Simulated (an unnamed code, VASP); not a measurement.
# FeCo: VASP beside the unnamed code

POSCAR

```
FeCo
1.0
    2.8007074890      0.0000000000      0.0000000000
    0.0000000000      2.8007074890      0.0000000000
    0.0000000000      0.0000000000      2.8007074890
Fe Co
1 1
Direct
    0.5000000000      0.5000000000      0.5000000000
    0.0000000000      0.0000000000      0.0000000000
```

Contents of INCAR.step1:

```
SYSTEM = FeCo
ALGO     = Normal         ! electronic algorithm
EDIFF    = 1E-5           ! SCF threshold, eV
ENCUT    = 660            ! plane-wave cutoff, eV
GGA      = PE             ! functional
GGA_COMPAT= .False.      
ISMEAR   = 0              ! smearing method
ISPIN    = 2              ! spin polarisation
LASPH    = .True.         ! aspherical terms in the spheres
LCHARG   = .False.        ! write CHGCAR
LMAXMIX  = 4              ! l up to which the mixer works
LREAL    = .False.        ! projectors in reciprocal space
LWAVE    = .True.         ! write WAVECAR
MAGMOM   = 3.39 2.16      ! initial moments
NBANDS   = 20             ! bands
NELM     = 200            ! most SCF steps
PREC     = Accurate       ! precision mode
SIGMA    = 0.05           ! smearing width, eV
```

INCAR.step2

```
SYSTEM = FeCo
ALGO     = Normal         ! electronic algorithm
EDIFF    = 1E-6           ! SCF threshold, eV
ENCUT    = 660            ! plane-wave cutoff, eV
GGA_COMPAT= .False.      
ISIF     = 2              ! what is computed and relaxed
ISMEAR   = 0              ! smearing method
ISPIN    = 2              ! spin polarisation
ISTART   = 1            
LASPH    = .True.         ! aspherical terms in the spheres
LCHARG   = .False.        ! write CHGCAR
LMAXMIX  = 4              ! l up to which the mixer works
LMIXTAU  = .True.       
LORBIT   = 11             ! projections on sites
LREAL    = .False.        ! projectors in reciprocal space
LWAVE    = .False.        ! write WAVECAR
MAGMOM   = 3.39 2.16      ! initial moments
METAGGA  = R2SCAN         ! meta-GGA
NBANDS   = 20             ! bands
NELM     = 200            ! most SCF steps
PREC     = Accurate       ! precision mode
SIGMA    = 0.05           ! smearing width, eV
```

KPOINTS

```
k-points
0
Gamma
  16 16 16
  0 0 0
```

Input for the unnamed code:

```yaml
crystal:
  lattice:
    - [2.800707489, 0.0, 0.0]
    - [0.0, 2.800707489, 0.0]
    - [0.0, 0.0, 2.800707489]
  atoms:
    - { symbol: Fe, position: [0.5, 0.5, 0.5], spin: 3.39 }
    - { symbol: Co, position: [0.0, 0.0, 0.0], spin: 2.16 }
basis:
  ecutwfc: 500
  ecutrho_ratio: 4
kpoints:
  mp_grid: { grid: [16, 16, 16] }
hamiltonian:
  xc: r2scan
scf:
  occupations: { method: gaussian, width: 0.05 }
output:
  forces: true
  stress: true
  eigenvalues: true
  populations: true
magnetization:
  spin_polarized: true
```

Alike in both runs: task single point; functional r2SCAN; k mesh 16 × 16 × 16; occupations gaussian, width 0.05 eV; collinear spin.

```csv
,VASP,unnamed code
version,VASP 6.6.1,unnamed code
potentials or method,"VASP PAW PBE potentials, release 64 (Fe, Co)","scalar-relativistic, plane waves, PAW"
plane-wave cutoff (eV),660,500
valence electrons in the cell,17,33
```

The unnamed code gave:

- gap on the k mesh at the Fermi level (eV): none
- pressure (GPa): 8.9
- net moment per atom (μB): 2.39
- size of the moment on the site where the two differ most (μB): 1.95

Q: Estimate VASP's values.

A: gap on the k mesh at the Fermi level (eV): none; pressure (GPa): 8.3; net moment per atom (μB): 2.38; size of the moment on the site where the two differ most (μB): 1.86.

VASP's potentials were made for PBE, not for r2SCAN. Site moments also hang on the region over which each program counts them. A gap of «none» marks a metal or a gap that the smearing closes. VASP's potentials hold 17 valence electrons a cell and the unnamed code's 33, so a difference there can come from the potentials and not from the codes. The unnamed code's warnings: stability check not made.

Time and hardware:

- unnamed code: 49 s of wall time on 2 threads of an Intel Xeon at 2.5 GHz (Skylake/Cascade Lake), started by `dft run input.yaml --threads 2 --pin off --max-ram 5120MiB --backend cpu --events-out ev --progress --plain --runs-dir out`.

Each run was timed once on a shared host, so it is rough. A time includes anything else that the run computed. The unnamed code was a development build.
